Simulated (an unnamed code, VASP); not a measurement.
## MgO: VASP beside the unnamed code

Contents of INCAR:

```
SYSTEM = MgO
  ALGO = Normal
  EDIFF = 1E-6
  ENCUT = 840
  GGA_COMPAT = .FALSE.
  ISIF = 2
  ISMEAR = 0
  LASPH = .TRUE.
  LCHARG = .TRUE.
  LELF = .TRUE.
  LREAL = .FALSE.
  LVHAR = .TRUE.
  LWAVE = .FALSE.
  NBANDS = 60
  NELM = 120
  PREC = Accurate
  SIGMA = 0.05
```

KPOINTS

```
k-points
0
G
  9 9 2
  0 0 0
```

The input POSCAR:

```
MgO
1.0
    2.1351500000     -2.1351500000      0.0000000000
    2.1351500000      0.0000000000     -2.1351500000
    8.9736127019      8.9736127019      8.9736127019
Mg O
6 6
Direct
    0.6666666667      0.6666666667      0.0396560834
    0.0000000000      0.0000000000      0.8327777505
    0.3333333333      0.3333333333      0.1982804168
    0.6666666667      0.6666666667      0.5155290837
    0.0000000000      0.0000000000      0.3569047502
    0.3333333333      0.3333333333      0.6741534171
    0.6666666667      0.6666666667      0.2775925835
    0.0000000000      0.0000000000      0.1189682501
    0.3333333333      0.3333333333      0.4362169169
    0.6666666667      0.6666666667      0.7534655838
    1.0000000000      1.0000000000      0.5948412504
    0.3333333333      0.3333333333      0.9120899172
```

Input for the unnamed code:

```yaml
crystal:
  lattice:
    - [2.13515, -2.13515, 0.0]
    - [2.13515, 0.0, -2.13515]
    - [8.9736127019, 8.9736127019, 8.9736127019]
  atoms:
    - { symbol: Mg, position: [0.6666666667, 0.6666666667, 0.0396560834] }
    - { symbol: Mg, position: [0.0, 0.0, 0.8327777505] }
    - { symbol: Mg, position: [0.3333333333, 0.3333333333, 0.1982804168] }
    - { symbol: Mg, position: [0.6666666667, 0.6666666667, 0.5155290837] }
    - { symbol: Mg, position: [0.0, 0.0, 0.3569047502] }
    - { symbol: Mg, position: [0.3333333333, 0.3333333333, 0.6741534171] }
    - { symbol: O, position: [0.6666666667, 0.6666666667, 0.2775925835] }
    - { symbol: O, position: [0.0, 0.0, 0.1189682501] }
    - { symbol: O, position: [0.3333333333, 0.3333333333, 0.4362169169] }
    - { symbol: O, position: [0.6666666667, 0.6666666667, 0.7534655838] }
    - { symbol: O, position: [1.0, 1.0, 0.5948412504] }
    - { symbol: O, position: [0.3333333333, 0.3333333333, 0.9120899172] }
basis:
  ecutwfc: 420
kpoints:
  mp_grid: { grid: [9, 9, 2] }
hamiltonian:
  xc: lda
scf:
  occupations: { method: gaussian, width: 0.05 }
output:
  forces: true
  stress: true
  eigenvalues: true
```

Alike in both runs: task single point; functional LDA; k mesh 9 × 9 × 2; occupations gaussian, width 0.05 eV; no spin polarisation.

|  | VASP | unnamed code |
| --- | --- | --- |
| version | VASP 6.6.1 | unnamed code |
| potentials or method | VASP PAW LDA potentials, release 64 (Mg_sv, O) | scalar-relativistic, plane waves, PAW |
| plane-wave cutoff (eV) | 840 | 420 |
| valence electrons in the cell | 96 | 96 |

|  | VASP | unnamed code | unnamed code less VASP |
| --- | --- | --- | --- |
| gap on the k mesh at the Fermi level (eV) | 0.48 | 0.47 | -0.010 |
| least direct gap on the mesh (eV) | 0.48 | 0.47 | -0.010 |
| pressure (GPa) | -13.1 | -13.5 | -0.35 |
| traceless stress, the component that is largest in VASP (GPa) | -4.40 | -4.39 | +0.004 |
| rms of the force components (eV/Å) | 0.728 | 0.721 | -0.0071 |

LDA's correlation is that of Perdew and Zunger in VASP and of Perdew and Wang (1992) in the unnamed code. Atom by atom the forces differ by 0.008 eV/Å (rms over components).

Run times:

|  | VASP | unnamed code |
| --- | --- | --- |
| wall time | not given | 8 s |
| run on | 1 core | 2 threads |
| processor | AMD EPYC 9R45 (Zen 5) | Arm Neoverse V2 |
| launch command | `mpirun -np 1 vasp_std > vasp.out` | `dft run input.yaml --threads 2 --pin off --max-ram 5120MiB --backend cpu --events-out ev --progress --plain --runs-dir out` |

Each run was timed once on a host shared with other jobs, which can slow it. A run may also have computed things that aren't shown. The unnamed code was a development build. These times show the scale of the cost.
